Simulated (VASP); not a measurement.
The system is Ir.

```
CELL_PARAMETERS angstrom
2.71811 0.00000 0.00000
-1.35906 2.35396 0.00000
0.00000 0.00000 4.43868
ATOMIC_POSITIONS crystal
Ir 0.33333 0.66667 0.25000
Ir 0.66667 0.33333 0.75000
```

This isn't the form of Ir at room conditions, which is fcc.

* Program: VASP 6.6.1
* Task: relaxation of cell and atoms
* Functional: LDA
* Potentials or basis: VASP PAW LDA potentials, release 64 (Ir)
* Cutoff: 500 eV
* k mesh: 9 × 9 × 4
* Occupations: gaussian, width 0.1 eV
* Spin: no spin polarisation

At the start: pressure -6.4 GPa; volume 14.20 Å³/atom.

Task: How do energy, volume and symmetry change on relaxing?

Result: Over 7 steps the energy falls by 5.3 meV/atom and the volume is 13.96 Å³/atom (-1.7 %); space group P6_3/mmc (No. 194, to 0.1 Å) before and after.

The path:
| step | energy change (eV) | largest force (eV/Å) | pressure (GPa) | volume (Å³) |
| --- | --- | --- | --- | --- |
| 1 | 0.0000 | 0.0000 | -6.39 | 28.40 |
| 2 | 0.1597 | 0.0000 | 31.92 | 26.13 |
| 3 | -0.0103 | 0.0000 | -0.02 | 27.94 |
| 4 | -0.0103 | 0.0000 | 0.17 | 27.92 |
| 5 | -0.0103 | 0.0000 | 0.31 | 27.91 |
| 6 | -0.0104 | 0.0000 | -0.02 | 27.94 |
| 7 | -0.0107 | 0.0000 | 0.13 | 27.93 |

Final structure:
```
Ir
1.0
     2.70874    0.00000    0.00000
    -1.35437    2.34583    0.00000
     0.00000    0.00000    4.39497
Ir
2
Direct
  0.33333 0.66667 0.25000
  0.66667 0.33333 0.75000
```

Timing: a run of the LDA cell relaxation behind this (2 atoms in its input) took 28 s on one MPI rank of Intel Xeon 8481C. Command: `mpirun -np 1 vasp_std > vasp.out`. The host was shared with other jobs, which can slow a run.
